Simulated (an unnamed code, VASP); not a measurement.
**Two plane-wave programs on MgBe2SO2**

```
Mg Be S O
1.0
     2.73261    0.00000    0.00000
    -1.36631    2.36651    0.00000
     0.00000    0.00000   12.17084
Mg Be S O
1 2 1 2
Direct
  0.00000 0.00000 0.43850
  0.00000 0.00000 0.74189
  0.33333 0.66667 0.22541
  0.66667 0.33333 0.03526
  0.00000 0.00000 0.26176
  0.33333 0.66667 0.73718
```

Change from the starting cell: species swapped into the Nb2CuCS2 type (P3m1, No. 156).

Alike in both runs: functional PBE; k mesh 18 × 18 × 4; occupations gaussian, width 0.1 eV; no spin polarisation.

The unnamed code relaxed the structure, and its values are those at the end. VASP's run is a single point on that final structure, the one shown.

|  | VASP | unnamed code |
| --- | --- | --- |
| version | VASP 6.6.1 | unnamed code |
| potentials or method | VASP PAW PBE potentials, release 64 (Mg, Be, S, O) | scalar-relativistic, plane waves, PAW |
| plane-wave cutoff (eV) | 520 | 420 |
| valence electrons in the cell | 24 | 32 |

|  | VASP | unnamed code | unnamed code less VASP |
| --- | --- | --- | --- |
| gap on the k mesh at the Fermi level (eV) | none | none | - |
| pressure (GPa) | 0.1 | 0.0 | -0.05 |
| rms of the force components (eV/Å) | 0.006 | 0.002 | -0.0034 |

A gap of «none» marks a metal or a gap that the smearing closes. VASP's potentials hold 24 valence electrons a cell and the unnamed code's 32, so a difference there can come from the potentials and not from the codes.

Time and hardware:

- unnamed code: 101 s of wall time on 1 thread of an Intel Xeon 6975P-C (Granite Rapids), started by `dft run input.yaml --threads 1 --pin off --max-ram 2560MiB --backend cpu --events-out ev --progress --plain --runs-dir out`.

Each time is that of a single run on a host shared with other jobs, which can slow it. The unnamed code's time covers its whole relaxation, of 7 steps. The unnamed code was a development build. These times show the scale of the cost.
